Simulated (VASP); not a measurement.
Here is a VASP 6.6.1 calculation.

The input INCAR:

```
SYSTEM = LiBe16
PREC     = Accurate       ! precision mode
ENCUT    = 520            ! plane-wave cutoff, eV
EDIFF    = 1E-7           ! SCF threshold, eV
ISMEAR   = 0              ! smearing method
SIGMA    = 0.1            ! smearing width, eV
LREAL    = Auto         
LASPH    = .TRUE.         ! aspherical terms in the spheres
NELM     = 100            ! most SCF steps
ALGO     = Normal         ! electronic algorithm
ISIF     = 2              ! what is computed and relaxed
LWAVE    = .FALSE.        ! write WAVECAR
LCHARG   = .FALSE.        ! write CHGCAR
GGA      = PE             ! functional
NBANDS   = 32             ! bands
```

KPOINTS

```
regular mesh
0
G
  4 4 3
  0 0 0
```

POSCAR

```
LiBe16
1.0
   -2.2900000000     -3.9663960000      0.0000000000
    3.4350000000     -1.9831980000      0.0000000000
    0.0000000000      0.0000000000      7.1768600000
Be Li
16 1
Direct
    0.7412834407      0.4893385966     -0.0014333566
    0.5103751243      0.2983994278      0.2431966069
    0.7417228630      0.4889412973      0.4883545172
    0.5744808075      0.2919540172      0.7436525166
    0.5120799664     -0.0162797313     -0.0018322776
    0.2664480723      0.7841549012      0.2427210507
    0.5116590968     -0.0162901509      0.4878136121
    0.1892596900      1.1106435779      0.7422555268
    0.2553326473      0.4283160880     -0.0028118146
    0.0079871905      0.2904907325      0.2430781707
    0.2551561722      0.4286342458      0.4889830650
   -0.0232629856      0.4972500038      0.7438173519
    0.0168360864     -0.0722658987     -0.0039355651
    0.7623921114      0.8056628632      0.2430004208
    0.0169427289     -0.0723132899      0.4888906848
    0.7819029460      0.8910074953      0.7424217555
    0.3763154484      0.7017675042      0.7430982352
```

Potentials or basis: VASP PAW PBE potentials, release 64 (Be, Li_sv).

The run is started by

```bash
$ cat potpaw_PBE.64/Be/POTCAR potpaw_PBE.64/Li_sv/POTCAR > POTCAR
$ mpirun -np 1 vasp_std > vasp.out
```

Question: Estimate the largest force.

Answer: 0.018 eV/Å.

Question: Predict the band gap on the k mesh.

Answer: Zero (an odd number of electrons rules out a gap without spin polarisation).

Forces on the atoms (eV/Å):
```
Be  -0.004 -0.002  0.002
Be  -0.004 -0.001  0.000
Be  -0.001  0.001 -0.003
Be  -0.016  0.005 -0.007
Be  -0.003 -0.001  0.003
Be   0.002 -0.003  0.004
Be  -0.006 -0.003  0.006
Be   0.014  0.001  0.005
Be   0.005  0.006  0.001
Be   0.006  0.003 -0.004
Be   0.006  0.001 -0.008
Be  -0.008  0.011 -0.002
Be   0.002 -0.001  0.007
Be   0.003 -0.003  0.000
Be   0.003 -0.003  0.001
Be   0.011 -0.012  0.001
Li  -0.010  0.001 -0.005
```

Caveat: the k points lie up to 0.40 Å⁻¹ apart, too coarse for converged energies and pressures of a metal.

The PBE single point behind this (17 atoms in its input) took 99 s (wall time) on one MPI rank of Intel Xeon 6975P-C (Granite Rapids). The host was shared with other jobs.
